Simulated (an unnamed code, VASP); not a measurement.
**InAs in VASP and in the unnamed code**

The input INCAR:

```
PREC     = Accurate       # precision mode
ENCUT    = 500            # plane-wave cutoff, eV
EDIFF    = 1E-7           # SCF threshold, eV
ISMEAR   = 1              # smearing method
SIGMA    = 0.1            # smearing width, eV
LREAL    = F              # projectors in reciprocal space
LASPH    = T              # aspherical terms in the spheres
NELM     = 200            # most SCF steps
ALGO     = Normal         # electronic algorithm
ISIF     = 3              # what is computed and relaxed
LWAVE    = F              # write WAVECAR
LCHARG   = F              # write CHGCAR
MAGMOM   = 0 0 0 0 0 0    # initial moments
LORBIT   = 11             # projections on sites
LSORBIT  = T              # spin-orbit coupling
GGA_COMPAT= F            
LORBMOM  = T            
GGA      = LIBXC          # functional
LIBXC1   = GGA_X_B88    
LIBXC2   = GGA_C_PBE    
IBRION   = 2              # ionic algorithm
NSW      = 60             # ionic steps
EDIFFG   = -0.01          # ionic threshold
NELMIN   = 4
```

KPOINTS

```
Automatic mesh
0
Gamma
  8 8 8
```

The input POSCAR:

```
InAs
1.0
    0.0000000000      3.0180000000      3.0180000000
    3.0180000000      0.0000000000      3.0180000000
    3.0180000000      3.0180000000      0.0000000000
In As
1 1
Direct
    0.0000000000      0.0000000000      0.0000000000
    0.7500000000      0.7500000000      0.7500000000
```

The input input.yaml:

```yaml
crystal:
  lattice:
    - [0.0, 3.018, 3.018]
    - [3.018, 0.0, 3.018]
    - [3.018, 3.018, 0.0]
  atoms:
    - { symbol: In, position: [0.0, 0.0, 0.0] }
    - { symbol: As, position: [0.75, 0.75, 0.75] }
hamiltonian:
  xc: { exchange: b88, correlation: pbe }
  pseudopotentials: { kind: paw_fr }
magnetization:
  noncollinear: true
  spin_orbit: true
kpoints:
  mp_grid: { grid: [8, 8, 8] }
scf:
  occupations: { method: cold, width: 0.1 }
output:
  forces: true
  stress: true
  write_density: true
  write_potential: true
  elf: true
  volumetric_format: npy
relax:
  f_tol: 0.01
  max_steps: 40
  cell: { stress_tol: 0.05 }
```

Alike in both runs: task relaxation of cell and atoms; functional b88 exchange, pbe correlation; k mesh 8 × 8 × 8; non-collinear spin, spin-orbit coupling.

|  | VASP | unnamed code |
| --- | --- | --- |
| version | VASP 6.6.1 | unnamed code |
| potentials or method | VASP PAW PBE potentials, release 64 (In_d, As) | unnamed-code PAW |
| plane-wave cutoff (eV) | 500 | 420 |
| occupations | methfessel-paxton of order 1, width 0.1 eV | cold, width 0.1 eV |
| valence electrons in the cell | 18 | 28 |

The unnamed code gave:

```
relaxed volume (Å³/atom)                                                      : 29.49
relaxed length of the cell vector where the two differ most in proportion (Å) : 4.369
```

Question: Estimate VASP's values.

Answer: Relaxed volume (Å³/atom): 29.53; relaxed length of the cell vector where the two differ most in proportion (Å): 4.371.

VASP's potentials were made for PBE, not for b88 exchange, pbe correlation. VASP's potentials hold 18 valence electrons a cell and the unnamed code's 28, so a difference there can come from the potentials and not from the codes.

Noted on the unnamed code's run: the plane-wave basis is chosen anew once the cell has moved, so the energies of steps on either side of that aren't comparable.

Time and hardware:

|  | VASP | unnamed code |
| --- | --- | --- |
| wall time | not given | 32 s |
| run on | 1 core | 1 thread |
| processor | AMD EPYC 7R43 (Zen 3) | AMD EPYC 9B14 (Zen 4) |
| launch command | `mpirun -np 1 vasp_ncl > vasp.out` | `dft run input.yaml --threads 1 --pin off --max-ram 2560MiB --backend cpu --events-out ev --progress --plain --runs-dir out` |

Each run was timed once on a shared host, so it is rough. The unnamed code's time covers its whole relaxation, of 5 steps. The unnamed code was a development build.
